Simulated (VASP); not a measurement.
# Tm3F (P1) in VASP: single point with PBE

Aim: the single point of Tm3F with PBE.

Program: VASP 6.6.1. These are calculated values, not measurements. Logs are shortened: lines on timing, memory, paths and dates and some standing lists are left out, and cuts for length are marked.

**1. The cell of the first run**

The typed cell holds 8 atoms: a = 3.472 Å, b = 5.648 Å, c = 11.633 Å, α = 86.81°, β = 89.87°, γ = 89.84°.

**2. Single point, PBE**

INCAR reads:

```
SYSTEM = Tm3F
PREC = Accurate
ENCUT = 600
EDIFF = 1E-6
ISMEAR = 0
SIGMA = 0.1
LREAL = .FALSE.
LASPH = .TRUE.
NELM = 200
ALGO = Normal
ISIF = 2
LWAVE = .FALSE.
LCHARG = .FALSE.
GGA = PE
NBANDS = 44
GGA_COMPAT = .FALSE.
LMAXMIX = 6
```

KPOINTS reads:

```
Automatic mesh
0
G
  6 4 2
  0 0 0
```

POSCAR reads:

```
Tm3F
1.0
    3.4715498208      0.0000000000      0.0000000000
    0.0157416198      5.6484077656      0.0000000000
    0.0272378610      0.6471652784     11.6152047426
Tm F
6 2
Direct
    0.8726179337      0.5774904978      0.7672167203
    0.8691951637      0.3599871147      0.2722828900
    0.3732512157      0.0903860528      0.6926997358
    0.3695643412      0.8520970409      0.1946088936
    0.3763255570      0.5758261303      0.5143938859
    0.3737138299      0.3561510201      0.0207578742
    0.3835281302      0.9880365815      0.0224363713
    0.3818038287      0.2000255621      0.5156036288
```

Potentials or basis: VASP PAW PBE potentials, release 64 (Tm_3, F), 4f in core.

Started as:

```
> cat potpaw_PBE.64/Tm_3/POTCAR potpaw_PBE.64/F/POTCAR > POTCAR
> mpirun -np 1 vasp_std > vasp.out
```

OUTCAR:

```text
SYSTEM = Tm3F
   PREC = Accurate
   ENCUT = 600
   EDIFF = 1E-6
   ISMEAR = 0
   LREAL = .FALSE.
   LASPH = .TRUE.
   NELM = 200
   ISIF = 2
   GGA = PE

 ion  position               nearest neighbor table
   1  0.873  0.577  0.767-   3 3.40   3 3.41   5 3.41   5 3.42   3 3.44   3 3.45   6 3.58   6 3.59

   2  0.869  0.360  0.272-   4 3.35   4 3.36   6 3.40   6 3.41   4 3.51   4 3.52   5 3.56   5 3.60

   3  0.373  0.090  0.693-   8 2.12   5 3.34   1 3.40   1 3.41   1 3.44   1 3.45   5 3.66
   4  0.370  0.852  0.195-   7 2.11   2 3.35   2 3.36   6 3.40   2 3.51   2 3.52   6 3.55
   5  0.376  0.576  0.514-   8 2.12   3 3.34   1 3.41   1 3.42   2 3.56   2 3.60   3 3.66
   6  0.374  0.356  0.021-   7 2.08   2 3.40   4 3.40   2 3.41   4 3.55   1 3.58   1 3.59
   7  0.384  0.988  0.022-   6 2.08   4 2.11
   8  0.382  0.200  0.516-   3 2.12   5 2.12

  LATTYP: Found a triclinic cell.
 ALAT       =     5.6484297008
 B/A-ratio  =     2.7898776705
 C/A-ratio  =     0.6146044130
 COS(alpha) =     0.0002694037
 COS(beta)  =     0.0027869020
 COS(gamma) =     0.6758047692

  Lattice vectors:

 A1 = (  -0.0157416198,  -5.6484077656,   0.0000000000)
 A2 = (  -0.0042453786, -10.6496502528,  11.6152047426)
 A3 = (  -3.4715498208,   0.0000000000,   0.0000000000)

Analysis of symmetry for initial positions (statically):
=====================================================================
 Subroutine PRICEL returns:
 Original cell was already a primitive cell.

 Routine SETGRP: Setting up the symmetry group for a
 triclinic supercell.

 Subroutine GETGRP returns: Found  1 space group operations
 (whereof  1 operations were pure point group operations)
 out of a pool of  2 trial point group operations.

The static configuration has the point symmetry C_1 .

Analysis of symmetry for dynamics (positions and initial velocities):
=====================================================================
 Subroutine PRICEL returns:
 Original cell was already a primitive cell.

 Routine SETGRP: Setting up the symmetry group for a
 triclinic supercell.

 Subroutine GETGRP returns: Found  1 space group operations
 (whereof  1 operations were pure point group operations)
 out of a pool of  2 trial point group operations.

The dynamic configuration has the point symmetry C_1 .

 Subroutine INISYM returns: Found  1 space group operations
 (whereof  1 operations are pure point group operations),
 and found     1 'primitive' translations

----------------------------------------------------------------------------------------

                                     Primitive cell

  volume of cell :     227.7594

  direct lattice vectors                    reciprocal lattice vectors
     3.471549821  0.000000000  0.000000000     0.288055782 -0.000802786 -0.000630767
     0.015741620  5.648407766  0.000000000     0.000000000  0.177041043 -0.009864210
     0.027237861  0.647165278 11.615204743     0.000000000  0.000000000  0.086094048

  length of vectors
     3.471549821  5.648429701 11.633251738     0.288057592  0.177315632  0.086094048

  position of ions in fractional coordinates (direct lattice)
     0.872617934  0.577490498  0.767216720
     0.869195164  0.359987115  0.272282890
     0.373251216  0.090386053  0.692699736
     0.369564341  0.852097041  0.194608894
     0.376325557  0.575826130  0.514393886
     0.373713830  0.356151020  0.020757874
     0.383528130  0.988036581  0.022436371
     0.381803829  0.200025562  0.515603629

  ion indices of the primitive-cell ions
   primitive index   ion index
                 1           1
                 2           2
                 3           3
                 4           4
                 5           5
                 6           6
                 7           7
                 8           8

----------------------------------------------------------------------------------------

 KPOINTS: Automatic mesh

Automatic generation of k-mesh.
 Grid dimensions read from file:
 generate k-points for:    6    4    2

 Generating k-lattice:

  Cartesian coordinates                     Fractional coordinates (reciprocal lattice)
     0.048009297 -0.000133798 -0.000105128     0.166666667 -0.000000000  0.000000000
     0.000000000  0.044260261 -0.002466052     0.000000000  0.250000000  0.000000000
     0.000000000  0.000000000  0.043047024     0.000000000  0.000000000  0.500000000

  Length of vectors
     0.048009599  0.044328908  0.043047024

  Shift w.r.t. Gamma in fractional coordinates (k-lattice)
     0.000000000  0.000000000  0.000000000

 Subroutine IBZKPT returns following result:
 ===========================================

 Found     28 irreducible k-points:

 Following reciprocal coordinates:
            Coordinates               Weight
  0.000000  0.000000  0.000000      1.000000
  0.166667 -0.000000 -0.000000      2.000000
  0.333333  0.000000  0.000000      2.000000
  0.500000 -0.000000  0.000000      1.000000
  0.000000  0.250000  0.000000      2.000000
  0.166667  0.250000 -0.000000      2.000000
[... 16 lines left out ...]
 -0.333333  0.250000  0.500000      2.000000
 -0.166667  0.250000  0.500000      2.000000
 [... further k-points ...]
   k-points           NKPTS =     28   k-points in BZ     NKDIM =     28   number of bands    NBANDS=     44
   number of dos      NEDOS =    301   number of ions     NIONS =      8
   total plane-waves  NPLWV = 129024
   dimension x,y,z NGX =    28 NGY =   48 NGZ =   96
   dimension x,y,z NGXF=    56 NGYF=   96 NGZF=  192
   ions per type =               6   2
   NGX,Y,Z   is equivalent  to a cutoff of  13.41, 14.13, 13.72 a.u.
   NGXF,Y,Z  is equivalent  to a cutoff of  26.82, 28.25, 27.44 a.u.
 SYSTEM =  Tm3F
   PREC   = accura    normal or accurate (medium, high low for compatibility)
   ISTART =      0    job   : 0-new  1-cont  2-samecut
   ICHARG =      2    charge: 1-file 2-atom 10-const
   ISPIN  =      1    spin polarized calculation?
   LNONCOLLINEAR =      F non collinear calculations
   LSORBIT =      F    spin-orbit coupling
   LASPH  =      T    aspherical Exc in radial PAW
   ENCUT  =  600.0 eV  44.10 Ry    6.64 a.u.   6.93 11.28 23.23*2*pi/ulx,y,z
   NELM   =    200;   NELMIN=  2; NELMDL= -5     # of ELM steps
   EDIFF  = 0.1E-05   stopping-criterion for ELM
   LREAL  =      F    real-space projection
   EDIFFG = 0.1E-04   stopping-criterion for IOM
   NSW    =      0    number of steps for IOM
   IBRION =     -1    ionic relax: 0-MD 1-quasi-New 2-CG
   NFREE  =      0    steps in history (QN), initial steepest desc. (CG)
   ISIF   =      2    stress and relaxation
   ISYM   =      2    0-nonsym 1-usesym 2-fastsym
   POTIM  = 0.5000    time-step for ionic-motion
   TEBEG  =    0.0;   TEEND  =   0.0 temperature during run
   PSTRESS=    0.0 pullay stress
   NELECT =      68.0000    total number of electrons
   NUPDOWN=      -1.0000    fix difference up-down
   EMIN   =  10.00;   EMAX   =-10.00  energy-range for DOS
   EFERMI =   0.00;   METHOD = LEGACY
   ISMEAR =     0;   SIGMA  =   0.10  broadening in eV -4-tet -1-fermi 0-gaus
   EFERMI_NEDOS =   21; number of points for ismear=-14 and -15
   IALGO  =     38    algorithm
   IMIX   =      4    mixing-type and parameters
     AMIX     =   0.40;   BMIX     =  1.00
     AMIX_MAG =   1.60;   BMIX_MAG =  1.00
  volume/ion in A,a.u.               =      28.47       192.12
  Fermi-wavevector in a.u.,A,eV,Ry     =   1.094172  2.067686 16.289071  1.197213
  Thomas-Fermi vector in A             =   2.230472
   LORBIT       =      0    0 simple, 1 ext, 2 COOP (PROOUT), +10 PAW based schemes
   GGA     = PE    functional components
   LHFCALC =     F    Hartree Fock is set to
   AEXX    =    0.0000 exact exchange contribution
   IVDW    =     0    specifies the selected vdW correction
   LEPSILON=     F    determine dielectric tensor
   LRPA    =     F    only Hartree local field effects (RPA)
 non-spin polarized calculation
 Gauss-broadening in eV      SIGMA  =   0.10
  energy-cutoff  :      600.00
  volume of cell :      227.76
 maximum number of plane-waves:      7648
   NGX = 13   NGY = 23   NGZ = 47

 number of electron      68.0000007 magnetization

 Free energy of the ion-electron system (eV)
  ---------------------------------------------------
  ext. energy  EPLUGINS =         0.00000000
  ---------------------------------------------------
  free energy    TOTEN  =       -37.81990649 eV

  energy without entropy =      -37.76701953  energy(sigma->0) =      -37.79346301

 E-fermi :   2.4042     XC(G=0):  -9.1457

 val. band max:        2.4009888296   @ k =   0.5000  -0.0000   0.0000
 cond. band min:       2.4045259740   @ k =  -0.3333   0.2500   0.5000
 fundamental gap:      0.0035371444
 Fermi energy:         2.4041786001

 k-point     1 :       0.0000    0.0000    0.0000
  band No.  band energies     occupation
      1     -24.9853      2.00000
      2     -24.9602      2.00000
      3     -23.6186      2.00000
      4     -23.5580      2.00000
      5     -23.5071      2.00000
      6     -23.4782      2.00000
[... 36 lines left out ...]
     43       4.4951      0.00000
     44       4.6031      0.00000

 k-point     2 :       0.1667   -0.0000   -0.0000
  band No.  band energies     occupation
      1     -24.9756      2.00000
      2     -24.9507      2.00000
      3     -23.6074      2.00000
      4     -23.5481      2.00000
      5     -23.4841      2.00000
      6     -23.4601      2.00000
[... 36 lines left out ...]
     43       4.3099      0.00000
     44       4.4043      0.00000

 k-point     3 :       0.3333    0.0000    0.0000
  band No.  band energies     occupation
      1     -24.9561      2.00000
      2     -24.9317      2.00000
      3     -23.5881      2.00000
      4     -23.5796      2.00000
      5     -23.5421      2.00000
      6     -23.5273      2.00000
[... 976 lines left out ...]
     43       4.3746      0.00000
     44       4.5609      0.00000

 k-point    24 :      -0.1667    0.2500    0.5000
  band No.  band energies     occupation
      1     -24.9923      2.00000
      2     -24.9668      2.00000
      3     -23.5925      2.00000
      4     -23.5465      2.00000
      5     -23.4916      2.00000
      6     -23.4794      2.00000
[... 36 lines left out ...]
     43       4.2716      0.00000
     44       4.6202      0.00000

 [... further k-points ...]
[... 5 lines left out ...]
  --------------------------------------------------------------------------------------
  -------------------------------------------------------------------------------------
  Total        0.2141471      2.7059620      0.9378804     -0.0370451     -0.1566633      0.0704602
  in kB        1.5064214     19.0351350      6.5975355     -0.2605945     -1.1020507      0.4956534
  external PRESSURE =       9.0463640 kB  Pullay stress =       0.0000000 kB

 VOLUME and BASIS-vectors are now :
 -----------------------------------------------------------------------------
  energy-cutoff  :      600.00
  volume of cell :      227.76
      direct lattice vectors                 reciprocal lattice vectors
     3.471549821  0.000000000  0.000000000     0.288055782 -0.000802786 -0.000630767
     0.015741620  5.648407766  0.000000000     0.000000000  0.177041043 -0.009864210
     0.027237861  0.647165278 11.615204743     0.000000000  0.000000000  0.086094048

 POSITION                                       TOTAL-FORCE (eV/Angst)
 -----------------------------------------------------------------------------------
      3.05932      3.75842      8.91138         0.003117      0.059881      0.112598
      3.03054      2.20957      3.16262         0.017498     -0.261258      0.192060
      1.31605      0.95883      8.04585         0.003905      0.073245      0.349385
      1.30168      4.93894      2.26042         0.005149     -0.102640      0.270516
      1.32951      3.58540      5.97479         0.002393      0.550867     -0.081207
      1.30354      2.02512      0.24111         0.013468      0.175570     -0.112765
      1.34760      5.59535      0.26060        -0.033811     -0.354035     -0.247779
      1.34264      1.46351      5.98884        -0.011719     -0.141631     -0.482807
 -----------------------------------------------------------------------------------
    total drift:                                0.000010     -0.001116      0.000594

  FREE ENERGIE OF THE ION-ELECTRON SYSTEM (eV)
  ---------------------------------------------------
  free  energy   TOTEN  =       -37.8199064941 eV

  energy  without entropy=      -37.7670195318  energy(sigma->0) =      -37.79346301
```

Wall time 5.4 min (1 thread of Intel Xeon 6975P-C (Granite Rapids), shared host); peak memory 0.49 GiB.

What came out:

```
Free energy            : -37.8199 eV
Pressure               : 0.9 GPa
Largest force          : 0.557 eV/Å
Band gap on the k mesh : zero (bands 34 and 35 overlap by 0.31 eV)
```

Forces on the atoms (eV/Å):
```
Tm   0.003  0.060  0.113
Tm   0.017 -0.261  0.192
Tm   0.004  0.073  0.349
Tm   0.005 -0.103  0.271
Tm   0.002  0.551 -0.081
Tm   0.013  0.176 -0.113
F   -0.034 -0.354 -0.248
F   -0.012 -0.142 -0.483
```

Caveat: spin-orbit coupling is left out, which moves the levels of the heavy elements; the 4f electrons are frozen in the core, so they carry no moment and show no levels; the run has no spin polarisation.
